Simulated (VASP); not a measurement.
Crystal: BP.

```xyz
4
Lattice="-0.0135 -2.2860 -2.2073 -2.2582 -0.0163 -2.2046 2.2484 2.2679 -4.3831" Properties=species:S:1:pos:R:3 pbc="T T T"
B    -0.0065    0.0307   -2.2187
B    -0.0579   -0.0515   -6.6116
P    -1.1357   -1.1713   -5.4255
P     1.1478    1.1146   -5.5329
```

- Program: VASP 6.6.1
- Task: relaxation of cell and atoms
- Functional: PBE
- Potentials or basis: VASP PAW PBE potentials, release 64 (B, P)
- Cutoff: 600 eV
- k mesh: 6 × 6 × 6
- Occupations: gaussian, width 0.1 eV
- Spin: no spin polarisation

At the start: pressure 7.8 GPa; volume 11.28 Å³/atom.

Question: Where does the relaxation end?

Answer: Over 13 steps the energy falls by 62.9 meV/atom and the volume is 11.75 Å³/atom (+4.2 %); space group F-43m (No. 216, to 0.05 Å).

The path:
```tsv
step	energy change (eV)	largest force (eV/Å)	pressure (GPa)	volume (Å³)
1	0.0000	2.4314	7.81	45.11
2	-0.0481	1.7432	-4.38	48.77
3	-0.2219	0.4812	0.30	46.93
4	-0.2220	0.4565	0.42	46.89
5	-0.2423	0.2887	-1.08	47.32
6	-0.2442	0.1634	-0.77	47.22
7	-0.2477	0.1222	0.25	46.92
8	-0.2477	0.1313	0.39	46.88
9	-0.2493	0.0923	0.15	46.96
10	-0.2498	0.1150	-0.07	47.02
11	-0.2508	0.0671	-0.17	47.05
12	-0.2513	0.0487	-0.29	47.09
13	-0.2515	0.0102	0.00	47.00
```

Final structure:
```
CELL_PARAMETERS angstrom
-0.00006 -2.27420 -2.27449
-2.27416 -0.00012 -2.27489
2.27037 2.27060 -4.54603
ATOMIC_POSITIONS crystal
B 0.24982 0.24995 0.25013
B 0.75011 0.75008 0.75002
P 0.87494 0.87492 0.37497
P 0.37512 0.37506 0.87488
```

Cost: the PBE cell relaxation behind this (4 atoms in its input) took 6.9 min of wall time on one MPI rank of Intel Xeon Platinum 8488C (Sapphire Rapids). The command was `mpirun -np 1 vasp_std > vasp.out`. The host was shared with other jobs, which can slow a run.
